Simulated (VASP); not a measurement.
# GaN in VASP: a series of runs

The runs below take GaN through relaxation of the atoms, with PBE.

Everything below comes from runs of VASP 6.6.1. Logs are shortened: lines on timing, memory, paths and dates and some standing lists are left out, and cuts for length are marked.

### 1 The cell of the first run

The cell holds a slab with vacuum, 8 atoms: a = 3.216 Å, b = 4.548 Å, c = 20.824 Å, α = 90.00°, β = 90.00°, γ = 90.00°.

### 2 Relaxation of the atoms, PBE

Input file INCAR:

```
PREC = Accurate ; ENCUT = 520
EDIFF = 1E-7 ; ISMEAR = -1
SIGMA = 0.02 ; LREAL = F
LASPH = T ; NELM = 60
ALGO = Normal ; ISIF = 2
LWAVE = F ; LCHARG = F
LDIPOL = T ; IDIPOL = 3
DIPOL = 0.5 0.5 0.500 ; GGA = PE
IBRION = 2 ; NSW = 60
EDIFFG = -0.01 ; KPAR = 4
```

Input file KPOINTS:

```
regular mesh
0
Gamma
  8 6 1
```

Input file POSCAR:

```
GaN
1.0
    3.2162655415      0.0000000000      0.0000000000
    0.0000000000      4.5484863490      0.0000000000
    0.0000000000      0.0000000000     20.8244000000
Ga N
4 4
Direct
    0.0000000000      0.8750000000      0.3841647704
    0.5000000000      0.3750000000      0.4613882565
    0.0000000000      0.8750000000      0.5386117431
    0.5000000000      0.3750000000      0.6158352296
    0.5000000000      0.6250000000      0.3841647704
    0.0000000000      0.1250000000      0.4613882565
    0.5000000000      0.6250000000      0.5386117431
    0.0000000000      0.1250000000      0.6158352296
```

Potentials or basis: VASP PAW PBE potentials, release 64 (Ga_d, N).

Launch:

```bash
$ cat potpaw_PBE.64/Ga_d/POTCAR potpaw_PBE.64/N/POTCAR > POTCAR
$ mpirun -np 4 vasp_std > vasp.out
```

OUTCAR:

```text
PREC = Accurate
   ENCUT = 520
   EDIFF = 1E-7
   ISMEAR = -1
   LREAL = F
   LASPH = T
   NELM = 60
   ISIF = 2
   GGA = PE
   IBRION = 2
   NSW = 60
   EDIFFG = -0.01

 ion  position               nearest neighbor table
   1  0.000  0.875  0.384-   6 1.97   5 1.97   5 1.97
   2  0.500  0.375  0.461-   5 1.97   6 1.97   6 1.97   7 1.97
   3  0.000  0.875  0.539-   7 1.97   7 1.97   8 1.97   6 1.97
   4  0.500  0.375  0.616-   8 1.97   8 1.97   7 1.97
   5  0.500  0.625  0.384-   2 1.97   1 1.97   1 1.97
   6  0.000  0.125  0.461-   1 1.97   2 1.97   2 1.97   3 1.97
   7  0.500  0.625  0.539-   3 1.97   3 1.97   4 1.97   2 1.97
   8  0.000  0.125  0.616-   4 1.97   4 1.97   3 1.97

  LATTYP: Found a simple orthorhombic cell.
 ALAT       =     3.2162655415
 B/A-ratio  =     1.4142135624
 C/A-ratio  =     6.4747141464

  Lattice vectors:

 A1 = (   3.2162655415,   0.0000000000,   0.0000000000)
 A2 = (   0.0000000000,   4.5484863490,   0.0000000000)
 A3 = (   0.0000000000,   0.0000000000,  20.8244000000)

Analysis of symmetry for initial positions (statically):
=====================================================================
 Subroutine PRICEL returns:
 Original cell was already a primitive cell.

 Routine SETGRP: Setting up the symmetry group for a
 simple orthorhombic supercell.

 Subroutine GETGRP returns: Found  4 space group operations
 (whereof  2 operations were pure point group operations)
 out of a pool of  8 trial point group operations.

The static configuration has the point symmetry C_1h.
 The point group associated with its full space group is C_2v.

Analysis of symmetry for dynamics (positions and initial velocities):
=====================================================================
 Subroutine PRICEL returns:
 Original cell was already a primitive cell.

 Routine SETGRP: Setting up the symmetry group for a
 simple orthorhombic supercell.

 Subroutine GETGRP returns: Found  4 space group operations
 (whereof  2 operations were pure point group operations)
 out of a pool of  8 trial point group operations.

The dynamic configuration has the point symmetry C_1h.
 The point group associated with its full space group is C_2v.

 Subroutine INISYM returns: Found  4 space group operations
 (whereof  2 operations are pure point group operations),
[... 127 lines left out ...]
   LORBIT       =      0    0 simple, 1 ext, 2 COOP (PROOUT), +10 PAW based schemes
   GGA     = PE    functional components
   LHFCALC =     F    Hartree Fock is set to
   AEXX    =    0.0000 exact exchange contribution
   IVDW    =     0    specifies the selected vdW correction
   LEPSILON=     F    determine dielectric tensor
   LRPA    =     F    only Hartree local field effects (RPA)
 conjugate gradient relaxation of ions
 non-spin polarized calculation
  energy-cutoff  :      520.00
  volume of cell :      304.64
 maximum number of plane-waves:      8268
 NGX is ok and might be reduce to    24
   NGX = 11   NGY = 17   NGZ = 77

 dipolmoment           0.000000      0.000000     -0.000000 electrons x Angstroem

--------------------------------------- Ionic step        1  -------------------------------------------

 number of electron      72.0000041 magnetization

 Free energy of the ion-electron system (eV)
  ---------------------------------------------------
  ext. energy  EPLUGINS =         0.00000000
  ---------------------------------------------------
  free energy    TOTEN  =       -44.63822204 eV

  energy without entropy =      -44.63822204  energy(sigma->0) =      -44.63822204

------------------------ aborting loop because EDIFF is reached ----------------------------------------

  FORCE on cell =-STRESS in cart. coord.  units (eV):
  Direction    XX          YY          ZZ          XY          YZ          ZX
  --------------------------------------------------------------------------------------
  -------------------------------------------------------------------------------------
  Total       -3.2637445     -5.2598954     -1.5026367      0.0000000      0.0000000      0.0000000
  in kB      -17.1646692    -27.6628169     -7.9026598      0.0000000      0.0000000      0.0000000
  external PRESSURE =     -17.5767153 kB  Pullay stress =       0.0000000 kB
[... 107 lines left out ...]
  FREE ENERGIE OF THE ION-ELECTRON SYSTEM (eV)
  ---------------------------------------------------
  free  energy   TOTEN  =       -45.4050967099 eV

  energy  without entropy=      -45.4050967099  energy(sigma->0) =      -45.40509671

[... ionic steps 4 to 11 ...]

--------------------------------------- Ionic step       12  -------------------------------------------

 number of electron      72.0000012 magnetization

------------------------ aborting loop because EDIFF is reached ----------------------------------------
[... 79 lines left out ...]
--------------------------------------- Ionic step       14  -------------------------------------------

 number of electron      72.0000013 magnetization

 dipolmoment           0.000000      0.000000      0.000000 electrons x Angstroem

 Free energy of the ion-electron system (eV)
  ---------------------------------------------------
  ext. energy  EPLUGINS =         0.00000000
  ---------------------------------------------------
  free energy    TOTEN  =       -45.54897368 eV

  energy without entropy =      -45.54897368  energy(sigma->0) =      -45.54897368

 E-fermi :  -1.9992     XC(G=0):  -4.2537

 val. band max:       -2.4513684799   @ k =   0.0000   0.3333   0.0000
 cond. band min:      -0.9262738399   @ k =   0.0000   0.0000   0.0000
 fundamental gap:      1.5250946401
 Fermi energy:        -1.9992250613

 k-point     1 :       0.0000    0.0000    0.0000
  band No.  band energies     occupation
      1     -18.0280      2.00000
      2     -17.5910      2.00000
      3     -17.3281      2.00000
      4     -17.3026      2.00000
      5     -16.1225      2.00000
      6     -16.1085      2.00000
[... 909 lines left out ...]
     42       4.1217      0.00000
     43       5.4837      0.00000

------------------------ aborting loop because EDIFF is reached ----------------------------------------

 vacuum level on the upper side and lower side of the slab       (xc-potential included)        -0.007        -0.007

  FORCE on cell =-STRESS in cart. coord.  units (eV):
  Direction    XX          YY          ZZ          XY          YZ          ZX
  --------------------------------------------------------------------------------------
  -------------------------------------------------------------------------------------
  Total        1.4366046      0.7710745     -0.0825251      0.0000000      0.0000000      0.0000000
  in kB        7.5553839      4.0552315     -0.4340156      0.0000000      0.0000000      0.0000000
  external PRESSURE =       3.7255333 kB  Pullay stress =       0.0000000 kB
[... 23 lines left out ...]
  FREE ENERGIE OF THE ION-ELECTRON SYSTEM (eV)
  ---------------------------------------------------
  free  energy   TOTEN  =       -45.5489736756 eV

  energy  without entropy=      -45.5489736756  energy(sigma->0) =      -45.54897368

 reached required accuracy - stopping structural energy minimisation

 vacuum level on the upper side and lower side of the slab         3.324         3.324
```

CONTCAR:

```text
GaN
   1.00000000000000
     3.2162655414999999    0.0000000000000000    0.0000000000000000
     0.0000000000000000    4.5484863490000000    0.0000000000000000
     0.0000000000000000    0.0000000000000000   20.8244000000000007
  Ga              N
     4     4
Direct
     0.0000000000000000    0.8386789204737808    0.3947132422578395
     0.5000000000000000    0.3827760403300494    0.4577335214920420
     0.0000000000000000    0.8827760403300496    0.5422664781079580
     0.5000000000000000    0.3386789204737807    0.6052867577421603
     0.5000000000000000    0.6393371655766721    0.3825637339128282
     0.0000000000000000    0.1392078736194979    0.4609427600754350
     0.5000000000000000    0.6392078736194978    0.5390572395245653
     0.0000000000000000    0.1393371655766720    0.6174362660871717

  0.00000000E+00  0.00000000E+00  0.00000000E+00
  0.00000000E+00  0.00000000E+00  0.00000000E+00
  0.00000000E+00  0.00000000E+00  0.00000000E+00
  0.00000000E+00  0.00000000E+00  0.00000000E+00
  0.00000000E+00  0.00000000E+00  0.00000000E+00
  0.00000000E+00  0.00000000E+00  0.00000000E+00
  0.00000000E+00  0.00000000E+00  0.00000000E+00
  0.00000000E+00  0.00000000E+00  0.00000000E+00
```

Run time: 29 min. Hardware: 4 MPI ranks of AMD EPYC 7R43 (Zen 3), shared host; peak memory 0.48 GiB.

Results:

| Item | Value |
| --- | --- |
| Free energy | -45.5490 eV |
| Energy gained by relaxing | 113.8 meV/atom |
| Ionic steps | 14 |
| Largest force after relaxing | 0.008 eV/Å |
| Band gap on the k mesh | 1.53 eV (least direct gap 1.71 eV) |

Forces on the atoms (eV/Å):
```
Ga   0.000  0.002  0.001
Ga   0.000  0.004  0.007
Ga   0.000  0.004 -0.007
Ga   0.000  0.002 -0.001
N    0.000 -0.006  0.003
N    0.000  0.000  0.000
N    0.000  0.000  0.000
N    0.000 -0.006 -0.003
```

Step by step:
| step | energy change (eV) | largest force (eV/Å) | pressure (GPa) |
| --- | --- | --- | --- |
| 1 | 0.0000 | 2.6663 | -1.76 |
| 2 | -0.6973 | 1.1115 | -0.83 |
| 3 | -0.7669 | 0.7421 | -0.35 |
| 4 | -0.8629 | 0.4292 | -0.20 |
| 5 | -0.8852 | 0.3782 | -0.03 |
| 6 | -0.9036 | 0.1541 | 0.06 |
| 7 | -0.9046 | 0.1677 | 0.09 |
| 8 | -0.9088 | 0.0801 | 0.19 |
| 9 | -0.9092 | 0.0680 | 0.22 |
| 10 | -0.9104 | 0.0452 | 0.29 |
| 11 | -0.9105 | 0.0431 | 0.32 |
| 12 | -0.9107 | 0.0263 | 0.37 |
| 13 | -0.9107 | 0.0180 | 0.36 |
| 14 | -0.9108 | 0.0080 | 0.37 |

Final structure:
```
Ga N
1.0
     3.21627    0.00000    0.00000
     0.00000    4.54849    0.00000
     0.00000    0.00000   20.82440
Ga N
4 4
Direct
  0.00000 0.83868 0.39471
  0.50000 0.38278 0.45773
  0.00000 0.88278 0.54227
  0.50000 0.33868 0.60529
  0.50000 0.63934 0.38256
  0.00000 0.13921 0.46094
  0.50000 0.63921 0.53906
  0.00000 0.13934 0.61744
```

### 3 Relaxation of the atoms, PBE

Input file INCAR:

```
PREC = Accurate
ENCUT = 520
EDIFF = 1E-7
ISMEAR = -1
SIGMA = 0.02
LREAL = F
LASPH = T
NELM = 80
ALGO = Normal
ISIF = 2
LWAVE = F
LCHARG = F
LDIPOL = T
IDIPOL = 3
DIPOL = 0.5 0.5 0.500
GGA = PE
IBRION = 2
NSW = 60
EDIFFG = -0.01
KPAR = 4
```

Input file KPOINTS:

```
Automatic mesh
0
Gamma
  8 6 1
```

Input file POSCAR:

```
GaN
1.0
    3.2162655405      0.0000000000      0.0000000000
    0.0000000000      4.5484863476      0.0000000000
    0.0000000000      0.0000000000     20.8244000000
Ga N
4 4
Direct
    0.0000000000      0.8750000000      0.3841647704
    0.5000000000      0.3750000000      0.4613882565
    0.0000000000      0.8750000000      0.5386117430
    0.5000000000      0.3750000000      0.6158352296
    0.5000000000      0.6250000000      0.3841647704
    0.0000000000      0.1250000000      0.4613882565
    0.5000000000      0.6250000000      0.5386117430
    0.0000000000      0.1250000000      0.6158352296
```

Potentials or basis: VASP PAW PBE potentials, release 64 (Ga_d, N).

Launch:

```bash
$ cat potpaw_PBE.64/Ga_d/POTCAR potpaw_PBE.64/N/POTCAR > POTCAR
$ mpirun -np 4 vasp_std > vasp.out
```

Run time: 12 min. Hardware: 4 MPI ranks of AMD EPYC 7R13 (Zen 3), shared host; peak memory 0.5 GiB.

The run converged. Its results:

| Property | Result |
| --- | --- |
| Free energy | -45.5490 eV |
| Energy gained by relaxing | 113.8 meV/atom |
| Ionic steps | 14 |
| Largest force after relaxing | 0.008 eV/Å |
| Band gap on the k mesh | 1.53 eV (least direct gap 1.71 eV) |

Forces in eV/Å, atoms in the order of the input:
```
Ga   0.000  0.002  0.001
Ga   0.000  0.004  0.007
Ga   0.000  0.004 -0.007
Ga   0.000  0.002 -0.001
N    0.000 -0.006  0.003
N    0.000  0.000  0.000
N    0.000  0.000  0.000
N    0.000 -0.006 -0.003
```

The path:
| step | energy change (eV) | largest force (eV/Å) | pressure (GPa) |
| --- | --- | --- | --- |
| 1 | 0.0000 | 2.6663 | -1.76 |
| 2 | -0.6973 | 1.1115 | -0.83 |
| 3 | -0.7669 | 0.7421 | -0.35 |
| 4 | -0.8629 | 0.4292 | -0.20 |
| 5 | -0.8852 | 0.3782 | -0.03 |
| 6 | -0.9036 | 0.1541 | 0.06 |
| 7 | -0.9046 | 0.1677 | 0.09 |
| 8 | -0.9088 | 0.0801 | 0.19 |
| 9 | -0.9092 | 0.0680 | 0.22 |
| 10 | -0.9104 | 0.0452 | 0.29 |
| 11 | -0.9105 | 0.0431 | 0.32 |
| 12 | -0.9107 | 0.0263 | 0.37 |
| 13 | -0.9107 | 0.0180 | 0.36 |
| 14 | -0.9108 | 0.0080 | 0.37 |

Final structure:
```
Ga N
1.0
     3.21627    0.00000    0.00000
     0.00000    4.54849    0.00000
     0.00000    0.00000   20.82440
Ga N
4 4
Direct
  0.00000 0.83868 0.39471
  0.50000 0.38278 0.45773
  0.00000 0.88278 0.54227
  0.50000 0.33868 0.60529
  0.50000 0.63934 0.38256
  0.00000 0.13921 0.46094
  0.50000 0.63921 0.53906
  0.00000 0.13934 0.61744
```

Levels at points of the mesh, in eV from the valence-band top:
| k point | band 33 | band 34 | band 35 | band 36 | band 37 | band 38 | band 39 | band 40 |
| --- | --- | --- | --- | --- | --- | --- | --- | --- |
| (0.00, 0.00, 0.00) | -0.61 | -0.35 | -0.23 | -0.18 | 1.53 | 3.04 | 3.87 | 4.71 |
| (0.50, 0.00, 0.00) | -1.83 | -1.83 | -0.33 | -0.33 | 3.02 | 3.02 | 4.70 | 4.70 |
| (0.00, 0.50, 0.00) | -1.12 | -1.12 | -0.24 | -0.24 | 3.40 | 3.40 | 4.72 | 4.72 |
| (0.50, 0.50, 0.00) | -1.43 | -1.43 | -0.36 | -0.36 | 3.34 | 3.34 | 5.86 | 5.86 |
